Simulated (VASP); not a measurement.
# NaScTe2: relaxation of cell and atoms with PBEsol

The system is NaScTe2.

```
Na Te Sc
1.0
     4.24787   -0.04975    0.02054
    -0.09950    8.59359   -0.03148
     0.02832   -0.02170    5.80735
Na Te Sc
2 4 2
Direct
  0.99671 0.99217 0.05406
  0.03014 0.54769 0.00948
  0.02347 0.02310 0.45934
  0.44685 0.27139 0.94610
  0.04171 0.52834 0.49550
  0.48773 0.75252 0.01940
  0.47859 0.25254 0.48688
  0.50823 0.73355 0.50130
```

* Program: VASP 6.6.1
* Task: relaxation of cell and atoms
* Functional: PBEsol
* Potentials or basis: VASP PAW PBE potentials, release 64 (Na_pv, Te, Sc_sv)
* Cutoff: 600 eV
* k mesh: 4 × 2 × 4
* Occupations: fermi-dirac, width 0.05 eV
* Spin: no spin polarisation
* Dipole correction: no
* Further INCAR settings: ALGO = Normal; EDIFF = 1e-06; IBRION = 2; EDIFFG = -0.01; NSW = 100; ISIF = 3

```
Relaxed volume                        : 26.42 Å³/atom
Relaxed cell                          : a = 4.244 Å, b = 8.488 Å, c = 5.867 Å, α = 89.99°, β = 89.98°, γ = 90.02°
Space group after relaxing (to 0.1 Å) : P4/mmm (No. 123)
Energy gained by relaxing             : 229.1 meV/atom
Ionic steps                           : 30
Pressure after relaxing               : 0.0 GPa
Largest force after relaxing          : 0.010 eV/Å
Band gap on the k mesh                : zero (bands 30 and 31 overlap by 0.37 eV)
```

Forces in eV/Å, atoms in the order of the input:
```
Na   0.000  0.001  0.000
Na  -0.003 -0.004 -0.002
Te   0.001  0.001 -0.004
Te   0.002  0.000 -0.005
Te  -0.001  0.006 -0.001
Te   0.006  0.001  0.004
Sc  -0.005 -0.008  0.000
Sc   0.001  0.003  0.008
```

The path:
| step | energy change (eV) | largest force (eV/Å) | pressure (GPa) | volume (Å³) |
| --- | --- | --- | --- | --- |
| 1 | 0.0000 | 3.8676 | 4.55 | 211.96 |
| 2 | -1.1364 | 0.6378 | -3.02 | 235.62 |
| 3 | -1.1542 | 0.8186 | -2.32 | 232.08 |
| 4 | -1.4265 | 0.7041 | -0.80 | 221.33 |
| 5 | -1.5110 | 0.8929 | 1.14 | 211.68 |
| 6 | -1.6478 | 0.6372 | 0.62 | 211.57 |
| 7 | -1.6951 | 0.7794 | 0.40 | 211.42 |
| 8 | -1.7765 | 0.3448 | -0.53 | 214.19 |
| 9 | -1.7844 | 0.2295 | -0.86 | 215.38 |
| 10 | -1.8141 | 0.1558 | 0.36 | 209.96 |
| 11 | -1.8144 | 0.1550 | 0.24 | 210.44 |
| 12 | -1.8215 | 0.1216 | 0.04 | 211.38 |
| 13 | -1.8229 | 0.1083 | -0.08 | 212.03 |
| 14 | -1.8268 | 0.0795 | -0.05 | 211.77 |
| 15 | -1.8281 | 0.0642 | -0.02 | 211.55 |
| 16 | -1.8281 | 0.0634 | -0.04 | 211.52 |
| 17 | -1.8294 | 0.0463 | 0.07 | 211.07 |
| 18 | -1.8299 | 0.0356 | 0.17 | 210.67 |
| 19 | -1.8307 | 0.0363 | 0.07 | 211.07 |
| 20 | -1.8312 | 0.0377 | -0.07 | 211.68 |
| 21 | -1.8315 | 0.0338 | -0.05 | 211.59 |
| 22 | -1.8322 | 0.0335 | 0.02 | 211.33 |
| 23 | -1.8322 | 0.0341 | 0.03 | 211.23 |
| 24 | -1.8325 | 0.0241 | -0.01 | 211.40 |
| 25 | -1.8326 | 0.0179 | -0.04 | 211.53 |
| 26 | -1.8326 | 0.0169 | -0.05 | 211.57 |
| 27 | -1.8327 | 0.0138 | 0.04 | 211.20 |
| 28 | -1.8327 | 0.0142 | 0.03 | 211.24 |
| 29 | -1.8328 | 0.0102 | 0.00 | 211.33 |
| 30 | -1.8328 | 0.0096 | 0.00 | 211.35 |

Final structure:
```yaml
crystal:
  lattice:
    - [4.24371, -0.00133, 0.00065]
    - [0.00007, 8.48812, -0.00025]
    - [0.00065, 0.00071, 5.86741]
  atoms:
    - { symbol: Na, position: [0.00123, 0.01276, 0.99736] }
    - { symbol: Na, position: [0.00138, 0.51297, 0.99719] }
    - { symbol: Te, position: [0.00197, 0.01249, 0.49730] }
    - { symbol: Te, position: [0.50144, 0.26278, 0.99678] }
    - { symbol: Te, position: [0.00209, 0.51240, 0.49708] }
    - { symbol: Te, position: [0.50110, 0.76274, 0.99563] }
    - { symbol: Sc, position: [0.50250, 0.26268, 0.49618] }
    - { symbol: Sc, position: [0.50172, 0.76248, 0.49455] }
```

Levels at points of the mesh, in eV from the Fermi level:
| k point | band 26 | band 27 | band 28 | band 29 | band 30 | band 31 | band 32 | band 33 | band 34 | band 35 |
| --- | --- | --- | --- | --- | --- | --- | --- | --- | --- | --- |
| (0.00, 0.00, 0.00) | -1.65 | -0.13 | -0.13 | 0.13 | 0.27 | 0.27 | 0.97 | 1.18 | 1.18 | 1.32 |
| (0.50, 0.00, 0.00) | -1.45 | -1.42 | -1.22 | -1.22 | -0.13 | 0.38 | 0.38 | 1.32 | 1.50 | 1.59 |
| (0.00, 0.50, 0.00) | -1.42 | -0.80 | -0.79 | -0.11 | -0.11 | 0.79 | 0.79 | 1.25 | 1.25 | 1.68 |
| (0.50, 0.50, 0.00) | -1.76 | -1.67 | -1.67 | -1.00 | -1.00 | 0.88 | 0.88 | 1.30 | 1.30 | 1.67 |
| (0.00, 0.00, 0.50) | -1.33 | -0.76 | -0.76 | -0.51 | -0.27 | -0.08 | 0.98 | 1.61 | 1.99 | 2.07 |
| (0.50, 0.00, 0.50) | -2.31 | -2.15 | -1.87 | -0.51 | -0.27 | 1.56 | 1.61 | 1.64 | 1.64 | 1.87 |
| (0.00, 0.50, 0.50) | -1.92 | -0.64 | -0.64 | -0.49 | -0.49 | 0.80 | 0.81 | 1.87 | 1.87 | 2.17 |
| (0.50, 0.50, 0.50) | -2.23 | -1.68 | -1.68 | -0.75 | -0.74 | 1.68 | 1.69 | 1.72 | 1.72 | 1.88 |

It took 54 min on 1 thread of Intel(R) Xeon(R) Platinum 8259CL CPU @ 2.50GHz (Skylake/Cascade Lake), with other jobs on the host, peak memory 0.48 GiB.

Caveat: the k points lie up to 0.37 Å⁻¹ apart in the final cell; semilocal functionals underestimate gaps, and a narrow one can read as zero; the PAW data sets were made with another functional, which shifts forces and pressure a little; spin-orbit coupling is left out, which moves the levels of the heavy elements.
